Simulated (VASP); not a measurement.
# Cr (Im-3m) in VASP: a series of runs

Runs on Cr. Level: PBE. Tasks: single point.

Everything below comes from runs of VASP 6.6.1. Logs are shortened: lines on timing, memory, paths and dates and some standing lists are left out, and cuts for length are marked.

## 1. The cell of the first run

The structure is cubic, space group Im-3m (No. 229). The conventional cell has a = 2.880 Å, b = 2.880 Å, c = 2.880 Å, α = 90.00°, β = 90.00°, γ = 90.00°. Within 3.3 Å of Cr (site symmetry m-3m) lie 14 Cr at 2.49 to 2.88 Å.

## 2. Single point, PBE

Input file INCAR:

```
PREC     = Accurate       # precision mode
ENCUT    = 500            # plane-wave cutoff, eV
EDIFF    = 1E-6           # SCF threshold, eV
ISMEAR   = 0              # smearing method
SIGMA    = 0.05           # smearing width, eV
LREAL    = F              # projectors in reciprocal space
LASPH    = T              # aspherical terms in the spheres
NELM     = 120            # most SCF steps
ALGO     = Normal         # electronic algorithm
ISIF     = 2              # what is computed and relaxed
LWAVE    = F              # write WAVECAR
LCHARG   = F              # write CHGCAR
GGA      = PE             # functional
NBANDS   = 12             # bands
GGA_COMPAT= F
```

Input file KPOINTS:

```
Automatic mesh
0
Gamma
  16 16 16
```

Input file POSCAR:

```
Cr
1.0
   -1.4399985532      1.4399985532      1.4399985532
    1.4399985532     -1.4399985532      1.4399985532
    1.4399985532      1.4399985532     -1.4399985532
Cr
1
Direct
    0.0000000000      0.0000000000      0.0000000000
```

Potentials or basis: VASP PAW PBE potentials, release 64 (Cr_pv).

Launch:

```console
> cat potpaw_PBE.64/Cr_pv/POTCAR > POTCAR
> mpirun -np 1 vasp_std > vasp.out
```

OUTCAR:

```text
PREC = Accurate
   ENCUT = 500
   EDIFF = 1E-6
   ISMEAR = 0
   LREAL = F
   LASPH = T
   NELM = 120
   ISIF = 2
   GGA = PE

 ion  position               nearest neighbor table
   1  0.000  0.000  0.000-

  LATTYP: Found a body centered cubic cell.
 ALAT       =     2.8799971064

  Lattice vectors:

 A1 = (  -1.4399985532,   1.4399985532,   1.4399985532)
 A2 = (   1.4399985532,  -1.4399985532,   1.4399985532)
 A3 = (   1.4399985532,   1.4399985532,  -1.4399985532)

Analysis of symmetry for initial positions (statically):
=====================================================================
 Subroutine PRICEL returns:
 Original cell was already a primitive cell.

 Routine SETGRP: Setting up the symmetry group for a
 body centered cubic supercell.

 Subroutine GETGRP returns: Found 48 space group operations
 (whereof 48 operations were pure point group operations)
 out of a pool of 48 trial point group operations.

The static configuration has the point symmetry O_h .

Analysis of symmetry for dynamics (positions and initial velocities):
=====================================================================
 Subroutine PRICEL returns:
 Original cell was already a primitive cell.

 Routine SETGRP: Setting up the symmetry group for a
 body centered cubic supercell.

 Subroutine GETGRP returns: Found 48 space group operations
 (whereof 48 operations were pure point group operations)
 out of a pool of 48 trial point group operations.

The dynamic configuration has the point symmetry O_h .

 Subroutine INISYM returns: Found 48 space group operations
 (whereof 48 operations are pure point group operations),
 and found     1 'primitive' translations

----------------------------------------------------------------------------------------

                                     Primitive cell

  volume of cell :      11.9439

  direct lattice vectors                    reciprocal lattice vectors
    -1.439998553  1.439998553  1.439998553     0.000000000  0.347222571  0.347222571
     1.439998553 -1.439998553  1.439998553     0.347222571  0.000000000  0.347222571
     1.439998553  1.439998553 -1.439998553     0.347222571  0.347222571  0.000000000

  length of vectors
     2.494150657  2.494150657  2.494150657     0.491046869  0.491046869  0.491046869

  position of ions in fractional coordinates (direct lattice)
     0.000000000  0.000000000  0.000000000

  ion indices of the primitive-cell ions
   primitive index   ion index
                 1           1

----------------------------------------------------------------------------------------

 KPOINTS: Automatic mesh

Automatic generation of k-mesh.
 Grid dimensions read from file:
 generate k-points for:   16   16   16

 Generating k-lattice:

  Cartesian coordinates                     Fractional coordinates (reciprocal lattice)
     0.000000000  0.021701411  0.021701411     0.062500000  0.000000000  0.000000000
     0.021701411  0.000000000  0.021701411     0.000000000  0.062500000  0.000000000
     0.021701411  0.021701411  0.000000000     0.000000000  0.000000000  0.062500000

  Length of vectors
     0.030690429  0.030690429  0.030690429

  Shift w.r.t. Gamma in fractional coordinates (k-lattice)
     0.000000000  0.000000000  0.000000000

 Subroutine IBZKPT returns following result:
 ===========================================

 Found    145 irreducible k-points:

 Following reciprocal coordinates:
            Coordinates               Weight
  0.000000  0.000000  0.000000      1.000000
  0.062500  0.000000  0.000000     12.000000
  0.125000  0.000000  0.000000     12.000000
  0.187500  0.000000  0.000000     12.000000
  0.250000  0.000000  0.000000     12.000000
  0.312500  0.000000  0.000000     12.000000
[... 16 lines left out ...]
  0.187500  0.187500  0.000000     24.000000
  0.250000  0.187500  0.000000     48.000000
 [... further k-points ...]
   k-points           NKPTS =    145   k-points in BZ     NKDIM =    145   number of bands    NBANDS=     12
   number of dos      NEDOS =    301   number of ions     NIONS =      1
   total plane-waves  NPLWV =   5832
   dimension x,y,z NGX =    18 NGY =   18 NGZ =   18
   dimension x,y,z NGXF=    36 NGYF=   36 NGZF=   36
   ions per type =               1
   NGX,Y,Z   is equivalent  to a cutoff of  12.00, 12.00, 12.00 a.u.
   NGXF,Y,Z  is equivalent  to a cutoff of  24.00, 24.00, 24.00 a.u.
 SYSTEM =  unknown system
   PREC   = accura    normal or accurate (medium, high low for compatibility)
   ISTART =      0    job   : 0-new  1-cont  2-samecut
   ICHARG =      2    charge: 1-file 2-atom 10-const
   ISPIN  =      1    spin polarized calculation?
   LNONCOLLINEAR =      F non collinear calculations
   LSORBIT =      F    spin-orbit coupling
   LASPH  =      T    aspherical Exc in radial PAW
   ENCUT  =  500.0 eV  36.75 Ry    6.06 a.u.   4.55  4.55  4.55*2*pi/ulx,y,z
   NELM   =    120;   NELMIN=  2; NELMDL= -5     # of ELM steps
   EDIFF  = 0.1E-05   stopping-criterion for ELM
   LREAL  =      F    real-space projection
   EDIFFG = 0.1E-04   stopping-criterion for IOM
   NSW    =      0    number of steps for IOM
   IBRION =     -1    ionic relax: 0-MD 1-quasi-New 2-CG
   NFREE  =      0    steps in history (QN), initial steepest desc. (CG)
   ISIF   =      2    stress and relaxation
   ISYM   =      2    0-nonsym 1-usesym 2-fastsym
   POTIM  = 0.5000    time-step for ionic-motion
   TEBEG  =    0.0;   TEEND  =   0.0 temperature during run
   PSTRESS=    0.0 pullay stress
   NELECT =      12.0000    total number of electrons
   NUPDOWN=      -1.0000    fix difference up-down
   EMIN   =  10.00;   EMAX   =-10.00  energy-range for DOS
   EFERMI =   0.00;   METHOD = LEGACY
   ISMEAR =     0;   SIGMA  =   0.05  broadening in eV -4-tet -1-fermi 0-gaus
   EFERMI_NEDOS =   21; number of points for ismear=-14 and -15
   IALGO  =     38    algorithm
   IMIX   =      4    mixing-type and parameters
     AMIX     =   0.40;   BMIX     =  1.00
     AMIX_MAG =   1.60;   BMIX_MAG =  1.00
  volume/ion in A,a.u.               =      11.94        80.60
  Fermi-wavevector in a.u.,A,eV,Ry     =   1.639658  3.098504 36.578955  2.688477
  Thomas-Fermi vector in A             =   2.730427
   LORBIT       =      0    0 simple, 1 ext, 2 COOP (PROOUT), +10 PAW based schemes
   GGA     = PE    functional components
   LHFCALC =     F    Hartree Fock is set to
   AEXX    =    0.0000 exact exchange contribution
   IVDW    =     0    specifies the selected vdW correction
   LEPSILON=     F    determine dielectric tensor
   LRPA    =     F    only Hartree local field effects (RPA)
 non-spin polarized calculation
 Gauss-broadening in eV      SIGMA  =   0.05
  energy-cutoff  :      500.00
  volume of cell :       11.94
 maximum number of plane-waves:       321
   NGX =  9   NGY =  9   NGZ =  9

 number of electron      11.9999982 magnetization

 Free energy of the ion-electron system (eV)
  ---------------------------------------------------
  ext. energy  EPLUGINS =         0.00000000
  ---------------------------------------------------
  free energy    TOTEN  =        -9.50668678 eV

  energy without entropy =       -9.50559208  energy(sigma->0) =       -9.50613943

 E-fermi :  10.4587     XC(G=0): -13.4815

 val. band max:       10.4393352248   @ k =  -0.1875   0.1875   0.1250
 cond. band min:      10.4654995686   @ k =  -0.1875   0.1875   0.1250
 fundamental gap:      0.0261643438
 Fermi energy:        10.4587466515

 k-point     1 :       0.0000    0.0000    0.0000
  band No.  band energies     occupation
      1     -32.2771      2.00000
      2     -32.2771      2.00000
      3     -32.2771      2.00000
      4       2.7672      2.00000
      5       9.6259      2.00000
      6       9.6259      2.00000
      7       9.6259      2.00000
      8      11.5920      0.00000
      9      11.5920      0.00000
     10      17.5786      0.00000
     11      32.5426      0.00000
     12      32.5426      0.00000

 k-point     2 :       0.0625    0.0000    0.0000
  band No.  band energies     occupation
      1     -32.3098      2.00000
      2     -32.2872      2.00000
      3     -32.2773      2.00000
      4       2.9338      2.00000
      5       9.5629      2.00000
      6       9.6155      2.00000
      7       9.7368      2.00000
      8      11.5219      0.00000
      9      11.5965      0.00000
     10      17.5787      0.00000
     11      32.1132      0.00000
     12      32.4844      0.00000

 k-point     3 :       0.1250    0.0000    0.0000
  band No.  band energies     occupation
      1     -32.4020      2.00000
      2     -32.3159      2.00000
      3     -32.2778      2.00000
      4       3.4166      2.00000
      5       9.3870      2.00000
      6       9.5627      2.00000
      7      10.0600      2.00000
      8      11.3687      0.00000
      9      11.6123      0.00000
     10      17.5786      0.00000
     11      30.9152      0.00000
     12      32.1527      0.00000
[... 286 lines left out ...]
 k-point    23 :       0.1875    0.1875    0.0000
  band No.  band energies     occupation
      1     -32.8361      2.00000
      2     -32.4702      2.00000
      3     -32.3352      2.00000
      4       6.2158      2.00000
      5       8.5926      2.00000
      6       8.8436      2.00000
      7      11.1415      0.00000
      8      11.9128      0.00000
      9      12.5659      0.00000
     10      17.5775      0.00000
     11      25.8236      0.00000
     12      26.6368      0.00000

 k-point    24 :       0.2500    0.1875    0.0000
  band No.  band energies     occupation
      1     -32.9191      2.00000
      2     -32.5380      2.00000
      3     -32.3458      2.00000
      4       6.8096      2.00000
      5       8.3740      2.00000
      6       8.9148      2.00000
      7      11.2635      0.00000
      8      11.9964      0.00000
      9      13.5551      0.00000
     10      17.5768      0.00000
     11      23.8276      0.00000
     12      25.4770      0.00000

 [... further k-points ...]

------------------------ aborting loop because EDIFF is reached ----------------------------------------

  FORCE on cell =-STRESS in cart. coord.  units (eV):
  Direction    XX          YY          ZZ          XY          YZ          ZX
  --------------------------------------------------------------------------------------
  -------------------------------------------------------------------------------------
  Total       -0.6402291     -0.6402291     -0.6402291      0.0000000      0.0000000      0.0000000
  in kB      -85.8815355    -85.8815355    -85.8815355      0.0000000      0.0000000      0.0000000
  external PRESSURE =     -85.8815355 kB  Pullay stress =       0.0000000 kB

 VOLUME and BASIS-vectors are now :
 -----------------------------------------------------------------------------
  energy-cutoff  :      500.00
  volume of cell :       11.94
      direct lattice vectors                 reciprocal lattice vectors
    -1.439998553  1.439998553  1.439998553     0.000000000  0.347222571  0.347222571
     1.439998553 -1.439998553  1.439998553     0.347222571  0.000000000  0.347222571
     1.439998553  1.439998553 -1.439998553     0.347222571  0.347222571  0.000000000

 POSITION                                       TOTAL-FORCE (eV/Angst)
 -----------------------------------------------------------------------------------
      0.00000      0.00000      0.00000        -0.000000      0.000000     -0.000000
 -----------------------------------------------------------------------------------
    total drift:                                0.000000      0.000000      0.000000

  FREE ENERGIE OF THE ION-ELECTRON SYSTEM (eV)
  ---------------------------------------------------
  free  energy   TOTEN  =        -9.5066867834 eV

  energy  without entropy=       -9.5055920804  energy(sigma->0) =       -9.50613943
```

Run time: 23 s. Hardware: 1 thread of Intel Xeon 8259CL, shared host; peak memory 0.13 GiB.

Results:

```
Free energy            : -9.5067 eV
Pressure               : -8.6 GPa
Band gap on the k mesh : zero (band 6 reaches 12.82 eV, above the bottom of band 7 at 9.63 eV)
```

Caveat: the run has no spin polarisation. Spin polarisation is off, so any magnetic state and its effect on volume and gap are missing.

[end of part 1 of 2]
